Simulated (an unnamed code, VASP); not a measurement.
**WCl6 in VASP and in the unnamed code**

```
W Cl
1.0
    15.55182    0.00000    0.00000
     0.00000   15.59846    0.00000
     0.00000    0.00000   15.58223
W Cl
1 6
Direct
  0.50083 0.49926 0.50030
  0.64634 0.50021 0.49916
  0.35366 0.49917 0.50084
  0.49962 0.64740 0.49931
  0.49958 0.35260 0.50136
  0.49908 0.49954 0.64703
  0.49981 0.50003 0.35297
```

Alike in both runs: task relaxation of the atoms; functional PBE; k mesh 1 × 1 × 1; occupations gaussian, width 0.005 eV; no spin polarisation.

|  | VASP | unnamed code |
| --- | --- | --- |
| version | VASP 6.6.1 | unnamed code |
| potentials or method | VASP PAW PBE potentials, release 64 (W_sv, Cl) | scalar-relativistic, plane waves, PAW |
| plane-wave cutoff (eV) | 450 | 420 |
| valence electrons in the cell | 56 | 56 |

```csv
,VASP,unnamed code,unnamed code less VASP
"gap on the k mesh at the Fermi level, each at its own relaxed structure (eV)",2.14,2.13,-0.008
```

Spin-orbit coupling is off throughout.

Run times:

- unnamed code: 17 s of wall time on 4 threads of an Arm Neoverse V2, started by `dft run input.yaml --threads 4 --pin off --max-ram 11264MiB --backend cpu --events-out ev --progress --plain --runs-dir out`.

Each run was timed once on a host shared with other jobs, which can slow it. The unnamed code's time covers its whole relaxation, of 5 steps. The unnamed code was a development build.
